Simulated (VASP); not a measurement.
# SiO2 (P1) in VASP: single point with PBEsol

Aim: the single point of SiO2 with PBEsol.

All numbers are computed with VASP 6.6.1; they aren't measurements. Logs are shortened: lines on timing, memory, paths and dates and some standing lists are left out, and cuts for length are marked.

## (1) The cell of the first run

The typed cell holds 18 atoms: a = 7.882 Å, b = 7.882 Å, c = 7.882 Å, α = 110.69°, β = 110.69°, γ = 110.69°.

## (2) Single point, PBEsol

INCAR

```
SYSTEM = SiO2
ALGO = Normal
EDIFF = 1E-6
ENCUT = 520
GGA = PS
GGA_COMPAT = .False.
ISIF = 2
ISMEAR = -1
LASPH = .True.
LCHARG = .True.
LELF = .True.
LREAL = .False.
LVHAR = .True.
LWAVE = .False.
NBANDS = 63
NELM = 120
PREC = Accurate
SIGMA = 0.2585
```

KPOINTS

```
k-points
0
Gamma
  3 3 3
  0 0 0
```

POSCAR

```
SiO2
1.0
    6.4834440520      3.7432181687      2.4650077978
   -6.4834440520      3.7432181687      2.4650077978
    0.0000000000     -7.4864363374      2.4650077979
Si O
6 12
Direct
    0.2057478920      0.6464479238      0.9190695748
    0.7327658575      0.9212488598      0.1718298110
    0.7254785650      0.1161244982     -0.1101461478
    0.2111554687     -0.1174362463      0.6527559009
    1.0081278121      0.1534812762      0.6717279113
   -0.0323285510      0.6616914735      0.1749233770
    0.3946705198     -0.0219787145      0.6228587978
    0.8362003111      0.1567882633      0.1295616271
    0.1536146172      0.4059121596      0.7682763250
    0.4960556757      0.8137770879      0.0437982484
    0.8324892517      0.0964875277      0.7626247659
    0.8917871680      0.7899439200      0.1253990979
    0.1481889024      0.0616659070      0.7555993373
    0.1826205445      0.7346220689      0.7641674834
    0.1150243533      0.6857327562      0.0791695186
    0.8486988761      0.0035221527      0.4153534604
    0.0751312032      0.6475784967      0.3634629290
    0.7933580033      0.3830213090      0.0002510427
```

Potentials or basis: VASP PAW PBE potentials, release 64 (Si, O).

Command:

```sh
cat potpaw_PBE.64/Si/POTCAR potpaw_PBE.64/O/POTCAR > POTCAR
mpirun -np 1 vasp_std > vasp.out
```

OUTCAR:

```text
SYSTEM = SiO2
   EDIFF = 1E-6
   ENCUT = 520
   GGA = PS
   ISIF = 2
   ISMEAR = -1
   LASPH = .True.
   LREAL = .False.
   NELM = 120
   PREC = Accurate

 ion  position               nearest neighbor table
   1  0.206  0.646  0.919-  14 1.59   9 1.64  15 1.65  10 1.82   5 3.09
   2  0.733  0.921  0.172-  10 1.47  16 1.55  12 1.94   8 1.94   5 3.10   3 3.11
   3  0.725  0.116  0.890-  11 1.52   8 1.63  18 1.75   7 2.22   2 3.11
   4  0.211  0.883  0.653-   7 1.52  14 1.69  13 1.69  17 1.91   6 2.97   5 3.08
   5  0.008  0.153  0.672-  16 1.59   9 1.60  13 1.60  11 1.77   4 3.08   1 3.09   2 3.10
   6  0.968  0.662  0.175-  12 1.44  17 1.49  15 1.59  18 1.73   4 2.97
   7  0.395  0.978  0.623-   4 1.52   3 2.22
   8  0.836  0.157  0.130-   3 1.63   2 1.94
   9  0.154  0.406  0.768-   5 1.60   1 1.64
  10  0.496  0.814  0.044-   2 1.47   1 1.82
  11  0.832  0.096  0.763-   3 1.52   5 1.77
  12  0.892  0.790  0.125-   6 1.44   2 1.94
  13  0.148  0.062  0.756-   5 1.60   4 1.69
  14  0.183  0.735  0.764-   1 1.59   4 1.69
  15  0.115  0.686  0.079-   6 1.59   1 1.65
  16  0.849  0.004  0.415-   2 1.55   5 1.59
  17  0.075  0.648  0.363-   6 1.49   4 1.91
  18  0.793  0.383  0.000-   6 1.73   3 1.75

  LATTYP: Found a trigonal (rhomboedric) cell.
 ALAT       =     7.8818140347
 COS(alpha) =    -0.3532846728

  Lattice vectors:

 A1 = (   6.4834440520,   3.7432181687,   2.4650077978)
 A2 = (  -6.4834440520,   3.7432181687,   2.4650077978)
 A3 = (   0.0000000000,  -7.4864363374,   2.4650077979)

Analysis of symmetry for initial positions (statically):
=====================================================================
 Subroutine PRICEL returns:
 Original cell was already a primitive cell.

 Routine SETGRP: Setting up the symmetry group for a
 trigonal (rhombohedral) supercell.

 Subroutine GETGRP returns: Found  1 space group operations
 (whereof  1 operations were pure point group operations)
 out of a pool of 12 trial point group operations.

The static configuration has the point symmetry C_1 .

Analysis of symmetry for dynamics (positions and initial velocities):
=====================================================================
 Subroutine PRICEL returns:
 Original cell was already a primitive cell.

 Routine SETGRP: Setting up the symmetry group for a
 trigonal (rhombohedral) supercell.

 Subroutine GETGRP returns: Found  1 space group operations
 (whereof  1 operations were pure point group operations)
 out of a pool of 12 trial point group operations.

The dynamic configuration has the point symmetry C_1 .

 Subroutine INISYM returns: Found  1 space group operations
[... 125 lines left out ...]
   ISYM   =      2    0-nonsym 1-usesym 2-fastsym
   POTIM  = 0.5000    time-step for ionic-motion
   TEBEG  =    0.0;   TEEND  =   0.0 temperature during run
   PSTRESS=    0.0 pullay stress
   NELECT =      96.0000    total number of electrons
   NUPDOWN=      -1.0000    fix difference up-down
   EMIN   =  10.00;   EMAX   =-10.00  energy-range for DOS
   EFERMI =   0.00;   METHOD = LEGACY
   ISMEAR =    -1;   SIGMA  =   0.26  broadening in eV -4-tet -1-fermi 0-gaus
   EFERMI_NEDOS =   21; number of points for ismear=-14 and -15
   IALGO  =     38    algorithm
   IMIX   =      4    mixing-type and parameters
     AMIX     =   0.40;   BMIX     =  1.00
     AMIX_MAG =   1.60;   BMIX_MAG =  1.00
  volume/ion in A,a.u.               =      19.94       134.57
  Fermi-wavevector in a.u.,A,eV,Ry     =   1.054772  1.993229 15.137068  1.112543
  Thomas-Fermi vector in A             =   2.189944
   LORBIT       =      0    0 simple, 1 ext, 2 COOP (PROOUT), +10 PAW based schemes
   GGA     = PS    functional components
   LHFCALC =     F    Hartree Fock is set to
   AEXX    =    0.0000 exact exchange contribution
   IVDW    =     0    specifies the selected vdW correction
   LEPSILON=     F    determine dielectric tensor
   LRPA    =     F    only Hartree local field effects (RPA)
 non-spin polarized calculation
  energy-cutoff  :      520.00
  volume of cell :      358.94
 maximum number of plane-waves:      9666
 NGX is ok and might be reduce to    60
   NGX = 29   NGY = 29   NGZ = 29

 number of electron      95.9999998 magnetization

 Free energy of the ion-electron system (eV)
  ---------------------------------------------------
  ext. energy  EPLUGINS =         0.00000000
  ---------------------------------------------------
  free energy    TOTEN  =      -136.67664334 eV

  energy without entropy =     -136.59449858  energy(sigma->0) =     -136.63557096

 E-fermi :   0.9297     XC(G=0):  -6.7816

 val. band max:       -0.0442183938   @ k =   0.0000   0.0000   0.0000
 cond. band min:       1.7255646473   @ k =   0.0000   0.0000   0.0000
 fundamental gap:      1.7697830411
 Fermi energy:         0.9296536834

 k-point     1 :       0.0000    0.0000    0.0000
  band No.  band energies     occupation
      1     -21.7475      2.00000
      2     -20.8752      2.00000
      3     -20.6680      2.00000
      4     -20.3674      2.00000
      5     -20.2095      2.00000
      6     -19.8906      2.00000
[... 871 lines left out ...]
     59       6.7400      0.00000
     60       6.8145      0.00000
 [bands above 60 left out]

------------------------ aborting loop because EDIFF is reached ----------------------------------------

  FORCE on cell =-STRESS in cart. coord.  units (eV):
  Direction    XX          YY          ZZ          XY          YZ          ZX
  --------------------------------------------------------------------------------------
  -------------------------------------------------------------------------------------
  Total        2.0529421      1.2880061      2.9582002     -3.5829623     -4.9495954     12.5723224
  in kB        9.1636149      5.7492084     13.2043701    -15.9930896    -22.0932611     56.1184461
  external PRESSURE =       9.3723978 kB  Pullay stress =       0.0000000 kB

 VOLUME and BASIS-vectors are now :
 -----------------------------------------------------------------------------
  energy-cutoff  :      520.00
  volume of cell :      358.94
      direct lattice vectors                 reciprocal lattice vectors
     6.483444052  3.743218169  2.465007798     0.077119506  0.044524967  0.135226077
    -6.483444052  3.743218169  2.465007798    -0.077119506  0.044524967  0.135226077
     0.000000000 -7.486436337  2.465007798     0.000000000 -0.089049935  0.135226077

 POSITION                                       TOTAL-FORCE (eV/Angst)
 -----------------------------------------------------------------------------------
     -2.85725     -3.69060      4.36618         0.027564      0.028170      2.129138
     -1.22202      4.90495      4.50072         4.594166      6.182249      4.444131
      3.95071     -3.51153      4.26805        -7.345419      0.528261      2.977595
     -4.35304     -0.79279      4.30507         0.452148     -2.999262     -3.762186
     -0.94239     -4.42391      2.05418        -1.037961     -3.817911     -0.480872
      1.98380      4.78951      4.44758         7.446122     -1.001992     -6.788269
[... 10 lines left out ...]
     -3.71143     -0.01578      2.67742        -0.644362     -6.643954      5.341185
      2.66039      4.40156      2.90040        -0.146530      0.060354     -1.957085
 -----------------------------------------------------------------------------------
    total drift:                               -0.001471     -0.000243      0.000101

  FREE ENERGIE OF THE ION-ELECTRON SYSTEM (eV)
  ---------------------------------------------------
  free  energy   TOTEN  =      -136.6766433415 eV

  energy  without entropy=     -136.5944985794  energy(sigma->0) =     -136.63557096
```

OSZICAR:

```text
N       E                     dE             d eps       ncg     rms          rms(c)
DAV:   1     0.732878904973E+03    0.73288E+03   -0.45984E+04  1772   0.133E+03
DAV:   2    -0.780570912345E+02   -0.81094E+03   -0.78403E+03  2369   0.318E+02
[... 11 lines left out ...]
DAV:  14    -0.136676454411E+03   -0.71405E-03   -0.22370E-04  1933   0.746E-02    0.319E-02
DAV:  15    -0.136676619758E+03   -0.16535E-03   -0.72707E-05  1992   0.484E-02    0.121E-02
DAV:  16    -0.136676649111E+03   -0.29353E-04   -0.14786E-05  1904   0.200E-02    0.625E-03
DAV:  17    -0.136676644978E+03    0.41332E-05   -0.27088E-06  1680   0.868E-03    0.262E-03
DAV:  18    -0.136676643280E+03    0.16977E-05   -0.83069E-07  1330   0.414E-03    0.190E-03
DAV:  19    -0.136676643341E+03   -0.61218E-07   -0.17359E-07  1424   0.258E-03
   1 F= -.13667664E+03 E0= -.13663557E+03  d E =-.821448E-01
```

Wall time 13 min (1 thread of Oxide Virtual Turin-like, shared host); peak memory 0.57 GiB.

Results:

| Item | Value |
| --- | --- |
| Free energy | -136.6766 eV |
| Pressure | 0.9 GPa |
| Largest force | 13.227 eV/Å |
| Band gap on the k mesh | 1.77 eV |

Forces on the atoms (eV/Å):
```
Si    0.028   0.028   2.129
Si    4.594   6.182   4.444
Si   -7.345   0.528   2.978
Si    0.452  -2.999  -3.762
Si   -1.038  -3.818  -0.481
Si    7.446  -1.002  -6.788
O     3.617   1.635   5.858
O     2.961  -3.902  -2.822
O    -0.516  -0.688   0.291
O    -2.638  -3.261  -5.316
O     3.355   4.509  -0.324
O   -13.104   1.777  -0.268
O     1.910   0.430  -0.872
O    -2.590   1.904  -0.467
O     4.174   6.277   0.643
O    -0.514  -1.016   1.372
O    -0.644  -6.644   5.341
O    -0.147   0.060  -1.957
```

Stress tensor (GPa, compression positive):
```
 0.92 -1.60  5.61
-1.60  0.57 -2.21
 5.61 -2.21  1.32
```

Caveat: the atoms stand as in a frame of molecular dynamics; so wide a smearing shifts energies and pressures; the PAW data sets were made with another functional, which shifts forces and pressure a little.
